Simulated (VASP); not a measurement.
# Si15SnC15 (a cell with a defect) (vacancy hop of C beside Sn) in VASP: a series of runs, part 3 of 3

VASP 6.6.1.

### 6 Single point, PBE

INCAR

```
PREC = Accurate
ENCUT = 520
EDIFF = 1E-6
ISMEAR = -1
SIGMA = 0.01
LREAL = Auto
LASPH = True
NELM = 120
ALGO = Normal
ISIF = 2
LWAVE = False
LCHARG = True
GGA = PE
LELF = True
LVHAR = True
NELECT = 132.0
NBANDS = 88
GGA_COMPAT = False
```

KPOINTS

```
regular mesh
0
Gamma
  1 1 1
```

POSCAR

```
Si15SnC15
1.0
    6.1879230300      0.0000000600      0.0000000000
   -3.0939615600      5.3588985100      0.0000000000
    0.0000000000      0.0000000000     10.1287833600
Si Sn C
15 1 15
Direct
    0.3300053217      0.1687598633      0.9396853168
   -0.0119374315     -0.0180535233      0.7112322126
   -0.0058332275      0.0016523919      0.1831736285
    0.3341813842      0.6700457143      0.9408183255
    0.1382050999      0.8082209401      0.4346126127
    0.0071594417      0.4915911348      0.6958000531
   -0.0007783636      0.4994074799      0.1863678917
    0.8286402130      0.1645255921      0.9408313577
    0.6901906104      0.3600517821      0.4345705544
    0.4991981102     -0.0004704381      0.6866585801
    0.4873074647      0.0112664889      0.1844056619
    0.8369323336      0.6618317072      0.9471729880
    0.6353131432      0.8632333591      0.4164143758
    0.5170198576      0.5108728900      0.7111602395
    0.4970049477      0.5044756801      0.1831702717
    0.1968221424      0.3017685416      0.4467679719
    0.3299364239      0.1689834167      0.7440568854
    0.1673284010      0.3313358121      0.2312584756
   -0.0044208051     -0.0032196915     -0.0033585475
    0.3419823199      0.6694970940      0.7482312269
    0.1527330991      0.8312652278      0.2491003026
    0.0111108393      0.4873667591      0.5108000454
    0.0026161913      0.4960704135      0.0008500527
    0.8292319934      0.1567837026      0.7482584759
    0.6673390243      0.3458173273      0.2490823340
    0.4824371135      0.0159820103      0.4978997793
    0.4933473328      0.0053227301     -0.0029387537
    0.8438551957      0.6550879706      0.7662728804
    0.6517963551      0.8468197247      0.2390604986
    0.7761843346      0.7226563344      0.5066259014
    0.5019720756      0.5031541398     -0.0033592386
```

Potentials or basis: VASP PAW PBE potentials, release 64 (Si, Sn_d, C).

On the command line:

```console
$ cat potpaw_PBE.64/Si/POTCAR potpaw_PBE.64/Sn_d/POTCAR potpaw_PBE.64/C/POTCAR > POTCAR
$ mpirun -np 1 vasp_gam > vasp.out
```

OUTCAR:

```text
PREC = Accurate
   ENCUT = 520
   EDIFF = 1E-6
   ISMEAR = -1
   LREAL = Auto
   LASPH = True
   NELM = 120
   ISIF = 2
   GGA = PE
   NELECT = 132.0

 ion  position               nearest neighbor table
   1  0.330  0.169  0.940-  27 1.85  31 1.88  19 1.88  17 1.98   2 2.95  14 2.95  11 3.00  15 3.05
                             3 3.05   4 3.09   8 3.09  12 3.10  12 3.10   8 3.10   4 3.10  10 3.14
   2  0.988  0.982  0.711-  24 1.83  28 1.84  17 1.86  30 2.55  14 2.91  12 2.94   1 2.95   8 2.96
                            10 3.09   6 3.10   6 3.10  10 3.12  16 3.19
   3  0.994  0.002  0.183-  18 1.83  21 1.89  19 1.89  29 1.92  12 3.01   8 3.02  11 3.02   1 3.05
                            13 3.06   7 3.06  15 3.08  15 3.11   7 3.12   5 3.13  16 3.13
   4  0.334  0.670  0.941-  23 1.88  31 1.88  27 1.89  20 1.95  14 2.96  15 3.02   6 3.04  12 3.05
                             8 3.06   7 3.07  11 3.07   1 3.09   1 3.10  10 3.12   8 3.13  12 3.14
   5  0.138  0.808  0.435-  21 1.88  22 1.90  26 1.97  30 2.16   9 2.77  16 2.89  13 2.93   7 3.01
                             3 3.13   6 3.15  16 3.33
   6  0.007  0.492  0.696-  20 1.87  24 1.87  22 1.87  28 1.89   4 3.04   8 3.04  10 3.10  10 3.10
                            14 3.10   2 3.10   2 3.10  14 3.10  12 3.13   5 3.15   9 3.15  16 3.24
   7  0.999  0.499  0.186-  18 1.86  23 1.88  21 1.89  25 1.89  12 2.98   5 3.01   9 3.01   3 3.06
                            15 3.06   8 3.07   4 3.07  11 3.10  11 3.10  15 3.12   3 3.12  16 3.38
   8  0.829  0.165  0.941-  23 1.88  19 1.88  27 1.89  24 1.95   2 2.96   3 3.02   6 3.04  12 3.05
                             4 3.06   7 3.07  11 3.07   1 3.09   1 3.10  10 3.12   4 3.13  12 3.14
   9  0.690  0.360  0.435-  25 1.88  22 1.90  26 1.96  30 2.16   5 2.77  16 2.89  13 2.93   7 3.01
                            15 3.13   6 3.15  16 3.33
  10  0.499  1.000  0.687-  20 1.88  24 1.88  17 1.91  26 1.92  14 3.09   2 3.09   6 3.10   6 3.10
                            13 3.10   2 3.12  14 3.12   8 3.12   4 3.12   1 3.14
  11  0.487  0.011  0.184-  29 1.85  27 1.90  25 1.91  21 1.91  13 2.84   1 3.00   3 3.02  15 3.02
                             4 3.07   8 3.07   7 3.10   7 3.10
  12  0.837  0.662  0.947-  28 1.83  23 1.86  19 1.86  31 1.86  14 2.94   2 2.94   7 2.98   3 3.01
                            15 3.01   4 3.05   8 3.05   1 3.10   1 3.10   6 3.13   8 3.14   4 3.14
  13  0.635  0.863  0.416-  30 1.76  29 1.81  26 1.83  11 2.84   9 2.93   5 2.93  15 3.06   3 3.06
                            10 3.10  16 3.18  16 3.18
  14  0.517  0.511  0.711-  20 1.83  28 1.84  17 1.86  30 2.55   2 2.91  12 2.94   1 2.95   4 2.96
[... 226 lines left out ...]
 NGX is ok and might be reduce to    48
   NGX = 23   NGY = 23   NGZ = 37

 number of electron     131.9999995 magnetization

 Free energy of the ion-electron system (eV)
  ---------------------------------------------------
  ext. energy  EPLUGINS =         0.00000000
  ---------------------------------------------------
  free energy    TOTEN  =      -224.58560650 eV

  energy without entropy =     -224.58560650  energy(sigma->0) =     -224.58560650

 E-fermi :   8.8351     XC(G=0): -11.1975

 val. band max:        8.5793126942   @ k =   0.0000   0.0000   0.0000
 cond. band min:       9.6339521559   @ k =   0.0000   0.0000   0.0000
 fundamental gap:      1.0546394617
 Fermi energy:         8.8351141921

 k-point     1 :       0.0000    0.0000    0.0000
  band No.  band energies     occupation
      1     -12.6014      2.00000
      2     -12.5096      2.00000
      3     -12.5004      2.00000
      4     -12.4360      2.00000
      5     -12.3071      2.00000
      6      -7.0163      2.00000
[... 70 lines left out ...]
     77      12.2062      0.00000
     78      12.3405      0.00000
 [bands above 78 left out]

------------------------ aborting loop because EDIFF is reached ----------------------------------------

  FORCE on cell =-STRESS in cart. coord.  units (eV):
  Direction    XX          YY          ZZ          XY          YZ          ZX
  --------------------------------------------------------------------------------------
  -------------------------------------------------------------------------------------
  Total       -0.1668077     -8.7045660    -16.9776172     -7.4691899     -5.4444830      9.5138268
  in kB       -0.7956992    -41.5221643    -80.9859347    -35.6292240    -25.9710501     45.3824671
  external PRESSURE =     -41.1012661 kB  Pullay stress =       0.0000000 kB

 VOLUME and BASIS-vectors are now :
 -----------------------------------------------------------------------------
  energy-cutoff  :      520.00
  volume of cell :      335.88
      direct lattice vectors                 reciprocal lattice vectors
     6.187923030  0.000000060  0.000000000     0.161605112  0.093302757  0.000000000
    -3.093961560  5.358898510  0.000000000    -0.000000002  0.186605511  0.000000000
     0.000000000  0.000000000 10.128783360     0.000000000  0.000000000  0.098728541

 POSITION                                       TOTAL-FORCE (eV/Angst)
 -----------------------------------------------------------------------------------
      1.51991      0.90437      9.51787         0.003541     -0.002552      0.006855
      3.07595      5.26215      7.20392         0.003259      0.001862      0.008945
      6.14672      0.00886      1.85533         0.002392      0.000282      0.008812
     -0.00521      3.59071      9.52935         0.002762      0.001239      0.002335
     -1.64540      4.33117      4.40210         0.010708      0.001160      0.002422
     -1.47666      2.63439      7.04761         0.002420     -0.002290      0.001477
[... 23 lines left out ...]
      2.56710      3.87264      5.13150        -0.006457      0.004687      0.009868
      1.54942      2.69635     10.09476         0.004637     -0.001908     -0.000525
 -----------------------------------------------------------------------------------
    total drift:                               -0.009433      0.033025      0.020875

  FREE ENERGIE OF THE ION-ELECTRON SYSTEM (eV)
  ---------------------------------------------------
  free  energy   TOTEN  =      -224.5856064969 eV

  energy  without entropy=     -224.5856064969  energy(sigma->0) =     -224.58560650
```

stdout:

```text
POSCAR found type information on POSCAR SiSnC
 POSCAR found :  3 types and      31 ions
 scaLAPACK will be used
 LDA part: xc-table for (Slater+PW92), standard interpolation
 POSCAR, INCAR and KPOINTS ok, starting setup
 FFT: planning ... GRIDC
 FFT: planning ... GRID_SOFT
 FFT: planning ... GRID
 WAVECAR not read
 entering main loop
 the old and the new charge density differ
 old charge density:   134.00000 new  132.00000
    0.357E+01
```

Run time: 1.9 min. Hardware: 1 thread of Intel Xeon 8259CL, shared host; peak memory 0.42 GiB.

What came out:

- Free energy: -224.5856 eV
- Largest force: 0.019 eV/Å

Forces in eV/Å, atoms in the order of the input:
```
Si   0.004 -0.003  0.007
Si   0.003  0.002  0.009
Si   0.002  0.000  0.009
Si   0.003  0.001  0.002
Si   0.011  0.001  0.002
Si   0.002 -0.002  0.001
Si   0.004 -0.001  0.003
Si  -0.001 -0.005  0.004
Si   0.004 -0.011  0.002
Si   0.000  0.002  0.005
Si  -0.001 -0.001  0.005
Si  -0.003  0.001  0.000
Si   0.001 -0.002 -0.006
Si   0.001 -0.005  0.008
Si   0.001 -0.003  0.009
Sn  -0.011  0.006  0.005
C    0.001 -0.002 -0.012
C   -0.002  0.004 -0.002
C    0.006  0.002 -0.005
C   -0.012 -0.003 -0.004
C   -0.009  0.005 -0.016
C    0.012 -0.008  0.005
C   -0.015  0.009 -0.002
C   -0.003  0.010 -0.007
C   -0.005  0.009 -0.013
C   -0.002  0.003  0.004
C    0.004 -0.001 -0.005
C    0.008 -0.006 -0.006
C    0.000 -0.005 -0.012
C   -0.006  0.005  0.010
C    0.005 -0.002 -0.001
```

Caveat: the k points lie up to 1.17 Å⁻¹ apart; the cell carries a net charge on a neutralising background, which shifts energy and pressure; the cell is charged against a uniform background, so pressure and absolute levels hang on convention; spin-orbit coupling is left out, which moves the levels of the heavy elements.
